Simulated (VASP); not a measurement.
# WS2 in VASP: single point with PBE+D3(BJ)

Aim: the single point of WS2 with PBE+D3(BJ).

All numbers are computed with VASP 6.6.1; they aren't measurements. Logs are shortened: lines on timing, memory, paths and dates and some standing lists are left out, and cuts for length are marked.

## 1. The cell of the first run

The cell holds a slab with vacuum, 6 atoms: a = 3.160 Å, b = 3.160 Å, c = 23.804 Å, α = 90.00°, β = 90.00°, γ = 120.00°.

## 2. Single point, PBE+D3(BJ)

INCAR

```
SYSTEM = WS2
PREC = Accurate ; ENCUT = 400
EDIFF = 1E-6 ; ISMEAR = 0
SIGMA = 0.05 ; LREAL = .FALSE.
LASPH = .TRUE. ; NELM = 120
ALGO = Normal ; ISIF = 2
LWAVE = .FALSE. ; LCHARG = .FALSE.
LDIPOL = .TRUE. ; IDIPOL = 3
DIPOL = 0.5 0.5 0.398 ; GGA = PE
IVDW = 12 ; NBANDS = 35
GGA_COMPAT = .FALSE. ; NELMDL = -8
```

KPOINTS

```
regular mesh
0
G
  9 9 1
  0 0 0
```

POSCAR

```
WS2
1.0
    3.1595456883      0.0000000000      0.0000000000
   -1.5797728441      2.7362468304      0.0000000000
    0.0000000000      0.0000000000     23.8042572081
S W
4 2
Direct
    0.3333333333      0.6666666667      0.1890418155
    0.3333333333      0.6666666667      0.3214605076
    0.3333333333      0.6666666667      0.4743743317
    0.3333333333      0.6666666667      0.6067930237
    0.6666666667      0.3333333333      0.2552511585
    0.0000000000      1.0000000000      0.5405836746
```

Potentials or basis: VASP PAW PBE potentials, release 64 (S, W_sv).

Launch:

```console
cat potpaw_PBE.64/S/POTCAR potpaw_PBE.64/W_sv/POTCAR > POTCAR
mpirun -np 1 vasp_std > vasp.out
```

OUTCAR:

```text
SYSTEM = WS2
   PREC = Accurate
   ENCUT = 400
   EDIFF = 1E-6
   ISMEAR = 0
   LREAL = .FALSE.
   LASPH = .TRUE.
   NELM = 120
   ISIF = 2
   GGA = PE
   IVDW = 12
   NELMDL = -8
 IVDW          = 12

 ion  position               nearest neighbor table
   1  0.333  0.667  0.189-   5 2.41   5 2.41   5 2.41
   2  0.333  0.667  0.321-   5 2.41   5 2.41   5 2.41
   3  0.333  0.667  0.474-   6 2.41   6 2.41   6 2.41
   4  0.333  0.667  0.607-   6 2.41   6 2.41   6 2.41
   5  0.667  0.333  0.255-   1 2.41   1 2.41   1 2.41   2 2.41   2 2.41   2 2.41
   6  0.000  0.000  0.541-   3 2.41   3 2.41   3 2.41   4 2.41   4 2.41   4 2.41

  LATTYP: Found a hexagonal cell.
 ALAT       =     3.1595456883
 C/A-ratio  =     7.5340759579

  Lattice vectors:

 A1 = (   3.1595456883,   0.0000000000,   0.0000000000)
 A2 = (  -1.5797728441,   2.7362468304,   0.0000000000)
 A3 = (   0.0000000000,   0.0000000000,  23.8042572081)

Analysis of symmetry for initial positions (statically):
=====================================================================
 Subroutine PRICEL returns:
 Original cell was already a primitive cell.

 Routine SETGRP: Setting up the symmetry group for a
 hexagonal supercell.

 Subroutine GETGRP returns: Found 12 space group operations
 (whereof  6 operations were pure point group operations)
 out of a pool of 24 trial point group operations.

The static configuration has the point symmetry C_3v.
 The point group associated with its full space group is D_3d.

Analysis of symmetry for dynamics (positions and initial velocities):
=====================================================================
 Subroutine PRICEL returns:
 Original cell was already a primitive cell.

 Routine SETGRP: Setting up the symmetry group for a
 hexagonal supercell.

 Subroutine GETGRP returns: Found 12 space group operations
 (whereof  6 operations were pure point group operations)
 out of a pool of 24 trial point group operations.

The dynamic configuration has the point symmetry C_3v.
 The point group associated with its full space group is D_3d.

 Subroutine INISYM returns: Found 12 space group operations
 (whereof  6 operations are pure point group operations),
 and found     1 'primitive' translations

----------------------------------------------------------------------------------------

                                     Primitive cell

  volume of cell :     205.7949

  direct lattice vectors                    reciprocal lattice vectors
     3.159545688  0.000000000  0.000000000     0.316501199  0.182732053  0.000000000
    -1.579772844  2.736246830  0.000000000     0.000000000  0.365464105  0.000000000
     0.000000000  0.000000000 23.804257208     0.000000000  0.000000000  0.042009292

  length of vectors
     3.159545688  3.159545688 23.804257208     0.365464105  0.365464105  0.042009292

  position of ions in fractional coordinates (direct lattice)
     0.333333333  0.666666667  0.189041815
     0.333333333  0.666666667  0.321460508
     0.333333333  0.666666667  0.474374332
     0.333333333  0.666666667  0.606793024
     0.666666667  0.333333333  0.255251159
     0.000000000  0.000000000  0.540583675

  ion indices of the primitive-cell ions
   primitive index   ion index
                 1           1
                 2           2
                 3           3
                 4           4
                 5           5
                 6           6

----------------------------------------------------------------------------------------

 KPOINTS: regular mesh

Automatic generation of k-mesh.
 Grid dimensions read from file:
 generate k-points for:    9    9    1

 Generating k-lattice:

  Cartesian coordinates                     Fractional coordinates (reciprocal lattice)
     0.035166800  0.020303561  0.000000000     0.111111111  0.000000000  0.000000000
     0.000000000  0.040607123  0.000000000     0.000000000  0.111111111  0.000000000
     0.000000000  0.000000000  0.042009292     0.000000000  0.000000000  1.000000000

  Length of vectors
     0.040607123  0.040607123  0.042009292

  Shift w.r.t. Gamma in fractional coordinates (k-lattice)
     0.000000000  0.000000000  0.000000000

 Subroutine IBZKPT returns following result:
 ===========================================

 Found     12 irreducible k-points:

 Following reciprocal coordinates:
            Coordinates               Weight
  0.000000  0.000000  0.000000      1.000000
  0.111111 -0.000000  0.000000      6.000000
  0.222222 -0.000000  0.000000      6.000000
  0.333333 -0.000000  0.000000      6.000000
  0.444444 -0.000000  0.000000      6.000000
  0.111111  0.111111  0.000000      6.000000
  0.222222  0.111111  0.000000     12.000000
  0.333333  0.111111  0.000000     12.000000
  0.444444  0.111111  0.000000      6.000000
  0.222222  0.222222  0.000000      6.000000
  0.333333  0.222222  0.000000     12.000000
  0.333333  0.333333  0.000000      2.000000
   k-points           NKPTS =     12   k-points in BZ     NKDIM =     12   number of bands    NBANDS=     35
   number of dos      NEDOS =    301   number of ions     NIONS =      6
   total plane-waves  NPLWV =  92160
   dimension x,y,z NGX =    24 NGY =   24 NGZ =  160
   dimension x,y,z NGXF=    48 NGYF=   48 NGZF=  320
   ions per type =               4   2
   NGX,Y,Z   is equivalent  to a cutoff of  12.63, 12.63, 11.17 a.u.
   NGXF,Y,Z  is equivalent  to a cutoff of  25.26, 25.26, 22.35 a.u.
 SYSTEM =  WS2
   PREC   = accura    normal or accurate (medium, high low for compatibility)
   ISTART =      0    job   : 0-new  1-cont  2-samecut
   ICHARG =      2    charge: 1-file 2-atom 10-const
   ISPIN  =      1    spin polarized calculation?
   LNONCOLLINEAR =      F non collinear calculations
   LSORBIT =      F    spin-orbit coupling
   LASPH  =      T    aspherical Exc in radial PAW
   ENCUT  =  400.0 eV  29.40 Ry    5.42 a.u.   5.15  5.15 38.82*2*pi/ulx,y,z
   NELM   =    120;   NELMIN=  2; NELMDL= -8     # of ELM steps
   EDIFF  = 0.1E-05   stopping-criterion for ELM
   LREAL  =      F    real-space projection
   EDIFFG = 0.1E-04   stopping-criterion for IOM
   NSW    =      0    number of steps for IOM
   IBRION =     -1    ionic relax: 0-MD 1-quasi-New 2-CG
   NFREE  =      0    steps in history (QN), initial steepest desc. (CG)
   ISIF   =      2    stress and relaxation
   ISYM   =      2    0-nonsym 1-usesym 2-fastsym
   POTIM  = 0.5000    time-step for ionic-motion
   TEBEG  =    0.0;   TEEND  =   0.0 temperature during run
   PSTRESS=    0.0 pullay stress
   NELECT =      52.0000    total number of electrons
   NUPDOWN=      -1.0000    fix difference up-down
   EMIN   =  10.00;   EMAX   =-10.00  energy-range for DOS
   EFERMI =   0.00;   METHOD = LEGACY
   ISMEAR =     0;   SIGMA  =   0.05  broadening in eV -4-tet -1-fermi 0-gaus
   EFERMI_NEDOS =   21; number of points for ismear=-14 and -15
   IALGO  =     38    algorithm
   IMIX   =      4    mixing-type and parameters
     AMIX     =   0.40;   BMIX     =  1.00
     AMIX_MAG =   1.60;   BMIX_MAG =  1.00
  volume/ion in A,a.u.               =      34.30       231.46
  Fermi-wavevector in a.u.,A,eV,Ry     =   1.034978  1.955825 14.574280  1.071179
  Thomas-Fermi vector in A             =   2.169299
   LORBIT       =      0    0 simple, 1 ext, 2 COOP (PROOUT), +10 PAW based schemes
   GGA     = PE    functional components
   LHFCALC =     F    Hartree Fock is set to
   AEXX    =    0.0000 exact exchange contribution
   IVDW    =    12    specifies the selected vdW correction
   LEPSILON=     F    determine dielectric tensor
   LRPA    =     F    only Hartree local field effects (RPA)
 non-spin polarized calculation
 Gauss-broadening in eV      SIGMA  =   0.05
  energy-cutoff  :      400.00
  volume of cell :      205.79
 maximum number of plane-waves:      3765
 NGX is ok and might be reduce to    24

 dipolmoment           0.000000      0.000000      0.000008 electrons x Angstroem

 number of electron      51.9999993 magnetization

 dipolmoment           0.000000      0.000000     -0.000005 electrons x Angstroem

 Free energy of the ion-electron system (eV)
  ---------------------------------------------------
  ext. energy  EPLUGINS =         0.00000000
  ---------------------------------------------------
  free energy    TOTEN  =       -47.30819929 eV

  energy without entropy =      -47.30819929  energy(sigma->0) =      -47.30819929

 E-fermi :   1.2938     XC(G=0):  -6.1813

 val. band max:        0.9483166455   @ k =   0.0000   0.0000   0.0000
 cond. band min:       2.7394035655   @ k =   0.3333   0.3333   0.0000
 fundamental gap:      1.7910869200
 Fermi energy:         1.2938377017

 k-point     1 :       0.0000    0.0000    0.0000
  band No.  band energies     occupation
      1     -73.1910      2.00000
      2     -73.1910      2.00000
      3     -37.4427      2.00000
      4     -37.4427      2.00000
      5     -37.2672      2.00000
      6     -37.2672      2.00000
[... 27 lines left out ...]
     34       3.9009      0.00000
     35       5.8567      0.00000

 k-point     2 :       0.1111   -0.0000    0.0000
  band No.  band energies     occupation
      1     -73.1888      2.00000
      2     -73.1888      2.00000
      3     -37.4350      2.00000
      4     -37.4350      2.00000
      5     -37.3100      2.00000
      6     -37.3099      2.00000
[... 27 lines left out ...]
     34       4.1280      0.00000
     35       6.2207      0.00000
[... 340 lines left out ...]
     34       6.1112      0.00000
     35       6.8700      0.00000

 k-point    12 :       0.3333    0.3333    0.0000
  band No.  band energies     occupation
      1     -73.1701      2.00000
      2     -73.1701      2.00000
      3     -37.5331      2.00000
      4     -37.5331      2.00000
      5     -37.4988      2.00000
      6     -37.4988      2.00000
[... 27 lines left out ...]
     34       6.5775      0.00000
     35       7.3110      0.00000

------------------------ aborting loop because EDIFF is reached ----------------------------------------

 vacuum level on the upper side and lower side of the slab       (xc-potential included)        -0.137        -0.138

 Edisp (eV)   -2.08140

 E8    (eV) :    -0.9041

  FORCE on cell =-STRESS in cart. coord.  units (eV):
  Direction    XX          YY          ZZ          XY          YZ          ZX
  --------------------------------------------------------------------------------------
  -------------------------------------------------------------------------------------
  Total      -0.21462    -0.21462    -0.37479    -0.00000    -0.00000     0.00000
  in kB      -1.67091    -1.67091    -2.91784    -0.00000    -0.00000     0.00000
  external pressure =       -2.09 kB  Pullay stress =        0.00 kB

 VOLUME and BASIS-vectors are now :
 -----------------------------------------------------------------------------
  energy-cutoff  :      400.00
  volume of cell :      205.79
      direct lattice vectors                 reciprocal lattice vectors
     3.159545688  0.000000000  0.000000000     0.316501199  0.182732053  0.000000000
    -1.579772844  2.736246830  0.000000000     0.000000000  0.365464105  0.000000000
     0.000000000  0.000000000 23.804257208     0.000000000  0.000000000  0.042009292

 POSITION                                       TOTAL-FORCE (eV/Angst)
 -----------------------------------------------------------------------------------
     -0.00000      1.82416      4.50000        -0.000000      0.000000      0.002324
     -0.00000      1.82416      7.65213         0.000000     -0.000000      0.013320
     -0.00000      1.82416     11.29213        -0.000000      0.000000     -0.013320
     -0.00000      1.82416     14.44426         0.000000     -0.000000     -0.002324
      1.57977      0.91208      6.07606         0.000000     -0.000000      0.032690
      0.00000      0.00000     12.86819        -0.000000      0.000000     -0.032690
 -----------------------------------------------------------------------------------
    total drift:                                0.000000     -0.000000     -0.000518

  FREE ENERGIE OF THE ION-ELECTRON SYSTEM (eV)
  ---------------------------------------------------
  free  energy   TOTEN  =       -49.3895994243 eV

  energy  without entropy=      -49.3895994243  energy(sigma->0) =      -49.38959942

 vacuum level on the upper side and lower side of the slab         6.369         6.368
```

Wall time 94 s (1 thread of Intel Xeon 8481C, shared host); peak memory 0.31 GiB.

What came out:

* Free energy: -49.3896 eV
* Largest force: 0.033 eV/Å
* Band gap on the k mesh: 1.79 eV (least direct gap 1.92 eV)
* Dispersion energy per atom: -0.347 eV

Forces in eV/Å, atoms in the order of the input:
```
S    0.000  0.000  0.002
S    0.000  0.000  0.013
S    0.000  0.000 -0.013
S    0.000  0.000 -0.002
W    0.000  0.000  0.033
W    0.000  0.000 -0.033
```

Caveat: spin-orbit coupling is left out, which moves the levels of the heavy elements.
